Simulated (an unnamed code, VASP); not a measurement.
**Two plane-wave programs on Si7PdC8**

INCAR

```
PREC = Accurate
ENCUT = 520
EDIFF = 1E-6
ISMEAR = 0
SIGMA = 0.05
LREAL = Auto
LASPH = T
NELM = 150
ALGO = Normal
ISIF = 2
LWAVE = F
LCHARG = T
ISPIN = 2
MAGMOM = 4 0 0 0 0 0 0 0 0 0 0 0 0 0 0 0
LORBIT = 11
LMAXMIX = 4
LDAU = T
LDAUTYPE = 2
LDAUL = 2 -1 -1
LDAUU = 2 0 0
LDAUJ = 0 0 0
LDAUPRINT = 1
GGA = PS
LELF = T
LVHAR = T
NBANDS = 53
```

KPOINTS

```
regular mesh
0
Gamma
  3 3 3
```

The input POSCAR:

```
Si7PdC8
1.0
    0.0000000000      4.3580000000      4.3580000000
    4.3580000000      0.0000000000      4.3580000000
    4.3580000000      4.3580000000      0.0000000000
Pd Si C
1 7 8
Direct
    0.9985120068      0.0014817106      0.0001348684
    0.9959776440      0.9993993439      0.5023713880
    0.9960239966      0.5039575895      0.9977614746
    0.9960195893      0.5039464916      0.5023744001
    0.5006153515      0.9994179348      0.9977393167
    0.5005922752      0.9994411165      0.5022896129
    0.5006409381      0.5039571230      0.9977444199
    0.4982886190      0.5017127018      0.5000509255
    0.1331292654      0.1365160330      0.1348897383
    0.1330554484      0.1364773051      0.5957024134
    0.1331867839      0.5970788001      0.1349118402
    0.1239869420      0.6264598039      0.6248269315
    0.5940531588      0.1364707605      0.1347536752
    0.6230374944      0.1274138327      0.6248083382
    0.6230746445      0.6264712122      0.1257393475
    0.6230697129      0.6264859288      0.6248020359
```

Input for the unnamed code:

```yaml
crystal:
  lattice:
    - [0.0, 4.358, 4.358]
    - [4.358, 0.0, 4.358]
    - [4.358, 4.358, 0.0]
  atoms:
    - { symbol: Pd, position: [0.9985120068, 0.0014817106, 0.0001348684], spin: 4.0 }
    - { symbol: Si, position: [0.995977644, 0.9993993439, 0.502371388] }
    - { symbol: Si, position: [0.9960239966, 0.5039575895, 0.9977614746] }
    - { symbol: Si, position: [0.9960195893, 0.5039464916, 0.5023744001] }
    - { symbol: Si, position: [0.5006153515, 0.9994179348, 0.9977393167] }
    - { symbol: Si, position: [0.5005922752, 0.9994411165, 0.5022896129] }
    - { symbol: Si, position: [0.5006409381, 0.503957123, 0.9977444199] }
    - { symbol: Si, position: [0.498288619, 0.5017127018, 0.5000509255] }
    - { symbol: C, position: [0.1331292654, 0.136516033, 0.1348897383] }
    - { symbol: C, position: [0.1330554484, 0.1364773051, 0.5957024134] }
    - { symbol: C, position: [0.1331867839, 0.5970788001, 0.1349118402] }
    - { symbol: C, position: [0.123986942, 0.6264598039, 0.6248269315] }
    - { symbol: C, position: [0.5940531588, 0.1364707605, 0.1347536752] }
    - { symbol: C, position: [0.6230374944, 0.1274138327, 0.6248083382] }
    - { symbol: C, position: [0.6230746445, 0.6264712122, 0.1257393475] }
    - { symbol: C, position: [0.6230697129, 0.6264859288, 0.6248020359] }
basis:
  ecutwfc: 420
  ecutrho_ratio: 4
kpoints:
  mp_grid: { grid: [3, 3, 3] }
hamiltonian:
  xc: pbesol
  hubbard: { sites: [{ site: 0, l: d, u_eff: 2.0 }] }
scf:
  occupations: { method: gaussian, width: 0.05 }
  lower_state_search: "off"
  max_iter: 150
output:
  forces: true
  stress: true
  eigenvalues: true
  populations: true
  hubbard: { sites: [{ site: 0, l: d }] }
magnetization:
  spin_polarized: true
```

Alike in both runs: task single point; functional PBEsol; k mesh 3 × 3 × 3; occupations gaussian, width 0.05 eV; collinear spin; Hubbard terms Pd d U = 2.0 eV.

```csv
,VASP,unnamed code
version,VASP 6.6.1,unnamed code
potentials or method,"VASP PAW PBE potentials, release 64 (Pd, Si, C)","scalar-relativistic, plane waves, PAW"
plane-wave cutoff (eV),520,420
valence electrons in the cell,70,78
```

VASP gave:

```
gap on the k mesh at the Fermi level (eV) : none
pressure (GPa)                            : 6.9
rms of the force components (eV/Å)        : 0.088
net moment per atom (μB)                  : 0.00
```

Question: Which values does the unnamed code return?

Answer: gap on the k mesh at the Fermi level (eV): none; pressure (GPa): 7.5; rms of the force components (eV/Å): 0.002; net moment per atom (μB): 0.00.

VASP's potentials were made for PBE, not for PBEsol. The programs project onto different local orbitals, so the same U acts differently, and such runs can settle in different states. Atom by atom the forces differ by 0.087 eV/Å (rms over components). A gap of «none» marks a metal or a gap that the smearing closes. VASP's potentials hold 70 valence electrons a cell and the unnamed code's 78, so a difference there can come from the potentials and not from the codes. The unnamed code's warnings: filled band counts differ across k points, seeded moment not kept.

The k mesh is coarse, so the values compare programs but aren't converged.

Time and hardware:

|  | unnamed code | VASP |
| --- | --- | --- |
| wall time | 9.7 s | not given |
| run on | 4 threads | 1 core |
| processor | Intel Xeon 6975P-C (Granite Rapids) | Intel Xeon 6975P-C (Granite Rapids) |
| launch command | `dft run input.yaml --threads 4 --pin off --max-ram 8192MiB --backend cpu --events-out ev --progress --plain --runs-dir out` | `mpirun -np 1 vasp_std > vasp.out` |

Each run was timed once on a host shared with other jobs, which can slow it. A time includes anything else that the run computed. The unnamed code was a development build.
